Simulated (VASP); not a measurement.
# CsLiCr2Te2S3 (Cm) in VASP: single point with PBE

Aim: the single point of CsLiCr2Te2S3 with PBE.

Everything below comes from runs of VASP 6.6.1. Logs are shortened: lines on timing, memory, paths and dates and some standing lists are left out, and cuts for length are marked.

## (1) The cell of the first run

Symmetry: Cm, No. 8, monoclinic system. The conventional cell has a = 7.161 Å, b = 9.874 Å, c = 8.122 Å, α = 90.00°, β = 111.98°, γ = 90.00°. Cs (site symmetry m) has 6 S at 3.59 to 4.78 Å and 6 Te at 3.99 to 4.39 Å and 2 Li at 4.07 to 4.52 Å and 6 Cr at 4.54 to 4.94 Å within 5.0 Å. Within 3.3 Å of Li (site symmetry m) lie 3 S at 2.42 to 2.57 Å and 2 Te at 2.96 Å and 4 Cr at 2.98 to 3.21 Å. Cr (site symmetry 1) has 3 S at 2.14 to 2.18 Å and 1 Te at 2.49 Å within 2.8 Å. Te (site symmetry 1) has 1 Cr at 2.49 Å and 1 Li at 2.96 Å and 1 Te at 3.00 Å within 3.3 Å. S (site symmetry 1) has 2 Cr at 2.18 Å and 1 Li at 2.57 Å within 2.9 Å. S (site symmetry m) has 2 Cr at 2.14 Å and 1 Li at 2.42 Å within 2.8 Å.

## (2) Single point, PBE

Contents of INCAR:

```
SYSTEM = CsLiCr2Te2S3
ALGO = Normal
EDIFF = 1E-6
ENCUT = 750
GGA = PE
GGA_COMPAT = .False.
ISIF = 2
ISMEAR = 0
LASPH = .True.
LCHARG = .False.
LREAL = .False.
LWAVE = .False.
NBANDS = 43
NELM = 120
PREC = Accurate
SIGMA = 0.1
```

Contents of KPOINTS:

```
k-points
0
Gamma
  6 6 4
  0 0 0
```

Contents of POSCAR:

```
CsLiCr2Te2S3
1.0
    3.5805458769     -4.9367697083      0.0036800981
    3.5805458769      4.9367697083      0.0036800981
   -3.0482468150      0.0000000000      7.5280726260
Cs Li Cr Te S
1 1 2 2 3
Direct
    0.0773706703      0.0773706703      0.0196313593
    0.5867520124      0.5867520124      0.5578215475
    0.0789666647      0.4963857457      0.5630372785
    0.4963857457      0.0789666647      0.5630372785
    0.5383566400      0.8419051631      0.2886815793
    0.8419051631      0.5383566400      0.2886815793
    0.8382858940      0.3815413589      0.7172618975
    0.3815413589      0.8382858940      0.7172618975
    0.2278815809      0.2278815809      0.4936120924
```

Potentials or basis: VASP PAW PBE potentials, release 64 (Cs_sv, Li_sv, Cr_pv, Te, S).

Started as:

```sh
$ cat potpaw_PBE.64/Cs_sv/POTCAR potpaw_PBE.64/Li_sv/POTCAR potpaw_PBE.64/Cr_pv/POTCAR potpaw_PBE.64/Te/POTCAR potpaw_PBE.64/S/POTCAR > POTCAR
$ mpirun -np 1 vasp_std > vasp.out
```

OUTCAR:

```text
SYSTEM = CsLiCr2Te2S3
   EDIFF = 1E-6
   ENCUT = 750
   GGA = PE
   ISIF = 2
   ISMEAR = 0
   LASPH = .True.
   LREAL = .False.
   NELM = 120
   PREC = Accurate

 ion  position               nearest neighbor table
   1  0.077  0.077  0.020-
   2  0.587  0.587  0.558-   9 2.42   8 2.57   7 2.57   6 2.96   5 2.96
   3  0.079  0.496  0.563-   9 2.14   8 2.18   7 2.18   6 2.49
   4  0.496  0.079  0.563-   9 2.14   7 2.18   8 2.18   5 2.49
   5  0.538  0.842  0.289-   4 2.49   2 2.96   6 3.00
   6  0.842  0.538  0.289-   3 2.49   2 2.96   5 3.00
   7  0.838  0.382  0.717-   4 2.18   3 2.18   2 2.57
   8  0.382  0.838  0.717-   3 2.18   4 2.18   2 2.57
   9  0.228  0.228  0.494-   3 2.14   4 2.14   2 2.42

  LATTYP: Found a base centered monoclinic cell.
 ALAT       =     7.1610955362
 B/A-ratio  =     1.3787749886
 C/A-ratio  =     1.1341565115
 COS(beta)  =    -0.3743636455

  Lattice vectors:

 A1 = (   3.5805458769,  -4.9367697083,   0.0036800981)
 A2 = (   3.5805458769,   4.9367697083,   0.0036800981)
 A3 = (  -3.0482468150,   0.0000000000,   7.5280726260)

Analysis of symmetry for initial positions (statically):
=====================================================================
 Subroutine PRICEL returns:
 Original cell was already a primitive cell.

 Routine SETGRP: Setting up the symmetry group for a
 base centered monoclinic supercell.

 Subroutine GETGRP returns: Found  2 space group operations
 (whereof  2 operations were pure point group operations)
 out of a pool of  4 trial point group operations.

The static configuration has the point symmetry C_1h.

Analysis of symmetry for dynamics (positions and initial velocities):
=====================================================================
 Subroutine PRICEL returns:
 Original cell was already a primitive cell.

 Routine SETGRP: Setting up the symmetry group for a
 base centered monoclinic supercell.

 Subroutine GETGRP returns: Found  2 space group operations
 (whereof  2 operations were pure point group operations)
 out of a pool of  4 trial point group operations.

The dynamic configuration has the point symmetry C_1h.

 Subroutine INISYM returns: Found  2 space group operations
 (whereof  2 operations are pure point group operations),
 and found     1 'primitive' translations

----------------------------------------------------------------------------------------

                                     Primitive cell

  volume of cell :     266.2482

  direct lattice vectors                    reciprocal lattice vectors
     3.580545877 -4.936769708  0.003680098     0.139585420 -0.101280803  0.056520551
     3.580545877  4.936769708  0.003680098     0.139585420  0.101280803  0.056520551
    -3.048246815  0.000000000  7.528072626    -0.000136473  0.000000000  0.132780865

  length of vectors
     6.098525844  6.098525844  8.121803132     0.181484057  0.181484057  0.132780935

  position of ions in fractional coordinates (direct lattice)
     0.077370670  0.077370670  0.019631359
     0.586752012  0.586752012  0.557821547
     0.078966665  0.496385746  0.563037278
     0.496385746  0.078966665  0.563037278
     0.538356640  0.841905163  0.288681579
     0.841905163  0.538356640  0.288681579
     0.838285894  0.381541359  0.717261898
     0.381541359  0.838285894  0.717261898
     0.227881581  0.227881581  0.493612092

  ion indices of the primitive-cell ions
   primitive index   ion index
                 1           1
                 2           2
                 3           3
                 4           4
                 5           5
                 6           6
                 7           7
                 8           8
                 9           9

----------------------------------------------------------------------------------------

 KPOINTS: k-points

Automatic generation of k-mesh.
 Grid dimensions read from file:
 generate k-points for:    6    6    4

 Generating k-lattice:

  Cartesian coordinates                     Fractional coordinates (reciprocal lattice)
     0.023264237 -0.016880134  0.009420092     0.166666667  0.000000000 -0.000000000
     0.023264237  0.016880134  0.009420092     0.000000000  0.166666667 -0.000000000
    -0.000034118  0.000000000  0.033195216    -0.000000000 -0.000000000  0.250000000

  Length of vectors
     0.030247343  0.030247343  0.033195234

  Shift w.r.t. Gamma in fractional coordinates (k-lattice)
     0.000000000  0.000000000  0.000000000

 Subroutine IBZKPT returns following result:
 ===========================================

 Found     47 irreducible k-points:

 Following reciprocal coordinates:
            Coordinates               Weight
  0.000000  0.000000  0.000000      1.000000
  0.166667 -0.000000 -0.000000      4.000000
  0.333333 -0.000000 -0.000000      4.000000
  0.500000 -0.000000 -0.000000      2.000000
  0.166667  0.166667 -0.000000      2.000000
  0.333333  0.166667 -0.000000      4.000000
[... 16 lines left out ...]
 -0.333333  0.166667  0.250000      4.000000
 -0.166667  0.166667  0.250000      4.000000
 [... further k-points ...]
   k-points           NKPTS =     47   k-points in BZ     NKDIM =     47   number of bands    NBANDS=     43
   number of dos      NEDOS =    301   number of ions     NIONS =      9
   total plane-waves  NPLWV = 233280
   dimension x,y,z NGX =    54 NGY =   54 NGZ =   80
   dimension x,y,z NGXF=   108 NGYF=  108 NGZF=  160
   ions per type =               1   1   2   2   3
   NGX,Y,Z   is equivalent  to a cutoff of  14.72, 14.72, 16.38 a.u.
   NGXF,Y,Z  is equivalent  to a cutoff of  29.44, 29.44, 32.75 a.u.
 SYSTEM =  CsLiCr2Te2S3
   PREC   = accura    normal or accurate (medium, high low for compatibility)
   ISTART =      0    job   : 0-new  1-cont  2-samecut
   ICHARG =      2    charge: 1-file 2-atom 10-const
   ISPIN  =      1    spin polarized calculation?
   LNONCOLLINEAR =      F non collinear calculations
   LSORBIT =      F    spin-orbit coupling
   LASPH  =      T    aspherical Exc in radial PAW
   ENCUT  =  750.0 eV  55.12 Ry    7.42 a.u.  13.62 13.62 18.14*2*pi/ulx,y,z
   NELM   =    120;   NELMIN=  2; NELMDL= -5     # of ELM steps
   EDIFF  = 0.1E-05   stopping-criterion for ELM
   LREAL  =      F    real-space projection
[... 7 lines left out ...]
   TEBEG  =    0.0;   TEEND  =   0.0 temperature during run
   PSTRESS=    0.0 pullay stress
   NELECT =      66.0000    total number of electrons
   NUPDOWN=      -1.0000    fix difference up-down
   EMIN   =  10.00;   EMAX   =-10.00  energy-range for DOS
   EFERMI =   0.00;   METHOD = LEGACY
   ISMEAR =     0;   SIGMA  =   0.10  broadening in eV -4-tet -1-fermi 0-gaus
   EFERMI_NEDOS =   21; number of points for ismear=-14 and -15
   IALGO  =     38    algorithm
   IMIX   =      4    mixing-type and parameters
     AMIX     =   0.40;   BMIX     =  1.00
     AMIX_MAG =   1.60;   BMIX_MAG =  1.00
  volume/ion in A,a.u.               =      29.58       199.64
  Fermi-wavevector in a.u.,A,eV,Ry     =   1.028397  1.943388 14.389514  1.057599
  Thomas-Fermi vector in A             =   2.162391
   LORBIT       =      0    0 simple, 1 ext, 2 COOP (PROOUT), +10 PAW based schemes
   GGA     = PE    functional components
   LHFCALC =     F    Hartree Fock is set to
   AEXX    =    0.0000 exact exchange contribution
   IVDW    =     0    specifies the selected vdW correction
   LEPSILON=     F    determine dielectric tensor
   LRPA    =     F    only Hartree local field effects (RPA)
 non-spin polarized calculation
 Gauss-broadening in eV      SIGMA  =   0.10
  energy-cutoff  :      750.00
  volume of cell :      266.25
 maximum number of plane-waves:     12445
   NGX = 27   NGY = 27   NGZ = 37

 number of electron      66.0000007 magnetization

 Free energy of the ion-electron system (eV)
  ---------------------------------------------------
  ext. energy  EPLUGINS =         0.00000000
  ---------------------------------------------------
  free energy    TOTEN  =       -45.16153879 eV

  energy without entropy =      -45.12194900  energy(sigma->0) =      -45.14174389

 E-fermi :   3.2761     XC(G=0):  -8.2185

 val. band max:        3.2705859721   @ k =  -0.3333   0.0000   0.2500
 cond. band min:       3.2797777766   @ k =  -0.3333  -0.3333   0.2500
 fundamental gap:      0.0091918044
 Fermi energy:         3.2761048761

 k-point     1 :       0.0000    0.0000    0.0000
  band No.  band energies     occupation
      1     -43.0404      2.00000
      2     -40.0103      2.00000
      3     -39.9977      2.00000
      4     -39.9268      2.00000
      5     -39.9247      2.00000
      6     -39.8887      2.00000
[... 35 lines left out ...]
     42       5.9832      0.00000
     43       7.3094      0.00000

 k-point     2 :       0.1667   -0.0000   -0.0000
  band No.  band energies     occupation
      1     -43.0404      2.00000
      2     -40.0094      2.00000
      3     -39.9985      2.00000
      4     -39.9270      2.00000
      5     -39.9245      2.00000
      6     -39.8886      2.00000
[... 35 lines left out ...]
     42       6.3572      0.00000
     43       7.3627      0.00000

 k-point     3 :       0.3333   -0.0000   -0.0000
  band No.  band energies     occupation
      1     -43.0404      2.00000
      2     -40.0071      2.00000
      3     -40.0008      2.00000
      4     -39.9272      2.00000
      5     -39.9243      2.00000
      6     -39.8882      2.00000
[... 35 lines left out ...]
     42       6.8238      0.00000
     43       7.4037      0.00000

 k-point     4 :       0.5000   -0.0000   -0.0000
  band No.  band energies     occupation
      1     -43.0404      2.00000
      2     -40.0041      2.00000
      3     -40.0038      2.00000
      4     -39.9274      2.00000
      5     -39.9241      2.00000
      6     -39.8878      2.00000
[... 863 lines left out ...]
     42       7.1592      0.00000
     43       7.4389      0.00000

 k-point    23 :      -0.3333    0.1667    0.2500
  band No.  band energies     occupation
      1     -43.0404      2.00000
      2     -40.0095      2.00000
      3     -39.9984      2.00000
      4     -39.9274      2.00000
      5     -39.9241      2.00000
      6     -39.8884      2.00000
[... 35 lines left out ...]
     42       6.8827      0.00000
     43       7.5303      0.00000

 k-point    24 :      -0.1667    0.1667    0.2500
  band No.  band energies     occupation
      1     -43.0404      2.00000
      2     -40.0103      2.00000
      3     -39.9976      2.00000
      4     -39.9272      2.00000
      5     -39.9243      2.00000
      6     -39.8886      2.00000
[... 35 lines left out ...]
     42       6.6552      0.00000
     43       7.3786      0.00000

 [... further k-points ...]

------------------------ aborting loop because EDIFF is reached ----------------------------------------

  FORCE on cell =-STRESS in cart. coord.  units (eV):
  Direction    XX          YY          ZZ          XY          YZ          ZX
  --------------------------------------------------------------------------------------
  -------------------------------------------------------------------------------------
  Total        0.0215576     -0.0724922     -0.0426568      0.0000000      0.0000000     -0.0010583
  in kB        0.1297250     -0.4362297     -0.2566917      0.0000000      0.0000000     -0.0063687
  external PRESSURE =      -0.1877321 kB  Pullay stress =       0.0000000 kB

 VOLUME and BASIS-vectors are now :
 -----------------------------------------------------------------------------
  energy-cutoff  :      750.00
  volume of cell :      266.25
      direct lattice vectors                 reciprocal lattice vectors
     3.580545877 -4.936769708  0.003680098     0.139585420 -0.101280803  0.056520551
     3.580545877  4.936769708  0.003680098     0.139585420  0.101280803  0.056520551
    -3.048246815  0.000000000  7.528072626    -0.000136473  0.000000000  0.132780865

 POSITION                                       TOTAL-FORCE (eV/Angst)
 -----------------------------------------------------------------------------------
      0.49422      0.00000      0.14836        -0.000605      0.000000     -0.009723
      2.50141      0.00000      4.20364        -0.002433      0.000000      0.002467
      0.34380      2.06070      4.24070         0.004702      0.007795     -0.009133
      0.34380     -2.06070      4.24070         0.004702     -0.007795     -0.009133
      4.06212      1.49855      2.17830         0.000076     -0.005449      0.006382
      4.06212     -1.49855      2.17830         0.000076      0.005449      0.006382
      2.18126     -2.25484      5.40409         0.002694      0.000653      0.006414
      2.18126      2.25484      5.40409         0.002694     -0.000653      0.006414
      0.12723      0.00000      3.71762        -0.011907      0.000000     -0.000070
 -----------------------------------------------------------------------------------
    total drift:                                0.000651     -0.000000      0.000209

  FREE ENERGIE OF THE ION-ELECTRON SYSTEM (eV)
  ---------------------------------------------------
  free  energy   TOTEN  =       -45.1615387919 eV

  energy  without entropy=      -45.1219489973  energy(sigma->0) =      -45.14174389
```

Wall time 51 min (1 thread of Intel Xeon 8259CL, shared host); peak memory 1.2 GiB.

What came out:

```yaml
Free_energy: -45.1615 eV
Pressure: 0.0 GPa
Largest_force: 0.013 eV/Å
Band_gap_on_the_k_mesh: zero (bands 33 and 34 overlap by 0.07 eV)
```

Forces on the atoms (eV/Å):
```
Cs  -0.001  0.000 -0.010
Li  -0.002  0.000  0.002
Cr   0.005  0.008 -0.009
Cr   0.005 -0.008 -0.009
Te   0.000 -0.005  0.006
Te   0.000  0.005  0.006
S    0.003  0.001  0.006
S    0.003 -0.001  0.006
S   -0.012  0.000  0.000
```

Caveat: spin-orbit coupling is left out, which moves the levels of the heavy elements; the run has no spin polarisation.
